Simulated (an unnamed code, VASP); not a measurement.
## One calculation of Ag, two programs

POSCAR

```
Ag
1.0
    0.0000000000      2.2065480000      2.2065480000
    2.2065480000      0.0000000000      2.2065480000
    2.2065480000      2.2065480000      0.0000000000
Ag
1
Direct
    0.0000000000      0.0000000000      0.0000000000
```

The input INCAR.step1:

```
PREC = Accurate
ENCUT = 520
ISMEAR = 0
SIGMA = 0.15
LREAL = False
LASPH = True
NELM = 80
NBANDS = 12
GGA = PE
ALGO = Normal
EDIFF = 1E-4
LWAVE = True
LCHARG = False
```

Contents of INCAR.step2:

```
PREC = Accurate
ENCUT = 520
EDIFF = 1E-7
ISMEAR = 0
SIGMA = 0.15
LREAL = False
LASPH = True
NELM = 80
ALGO = Normal
ISIF = 2
LWAVE = False
LCHARG = True
METAGGA = R2SCAN
LMIXTAU = True
LELF = True
LVHAR = True
NBANDS = 12
ISTART = 1
```

KPOINTS

```
regular mesh
0
Gamma
  20 20 20
```

Input for the unnamed code:

```yaml
crystal:
  lattice:
    - [0.0, 2.206548, 2.206548]
    - [2.206548, 0.0, 2.206548]
    - [2.206548, 2.206548, 0.0]
  atoms:
    - { symbol: Ag, position: [0.0, 0.0, 0.0] }
basis:
  ecutwfc: 500
kpoints:
  mp_grid: { grid: [20, 20, 20] }
hamiltonian:
  xc: r2scan
scf:
  occupations: { method: gaussian, width: 0.15 }
output:
  forces: true
  stress: true
  eigenvalues: true
  write_density: true
  write_potential: true
  elf: true
  volumetric_format: npy
```

Change from the starting cell: strain +0.080 along x and y, +0.080 along z, atoms carried along.

Alike in both runs: task single point; functional r2SCAN; k mesh 20 × 20 × 20; occupations gaussian, width 0.15 eV; no spin polarisation.

|  | VASP | unnamed code |
| --- | --- | --- |
| version | VASP 6.6.1 | unnamed code |
| potentials or method | VASP PAW PBE potentials, release 64 (Ag) | scalar-relativistic, plane waves, PAW |
| plane-wave cutoff (eV) | 520 | 500 |
| valence electrons in the cell | 11 | 19 |

|  | VASP | unnamed code | unnamed code less VASP |
| --- | --- | --- | --- |
| gap on the k mesh at the Fermi level (eV) | none | none | - |
| pressure (GPa) | -12.1 | -12.1 | +0.05 |

VASP's potentials were made for PBE, not for r2SCAN. A gap of «none» marks a metal or a gap that the smearing closes. VASP's potentials hold 11 valence electrons a cell and the unnamed code's 19, so a difference there can come from the potentials and not from the codes.

Cost of the runs:

- unnamed code: 8.1 s of wall time on 1 thread of an Intel Xeon Platinum 8488C (Sapphire Rapids), started by `dft run input.yaml --threads 1 --pin off --max-ram 2560MiB --backend cpu --events-out ev --progress --plain --runs-dir out`.

Each time is that of a single run on a shared host, so it is rough. A run may also have computed things that aren't shown. The unnamed code was a development build. These times show the scale of the cost.
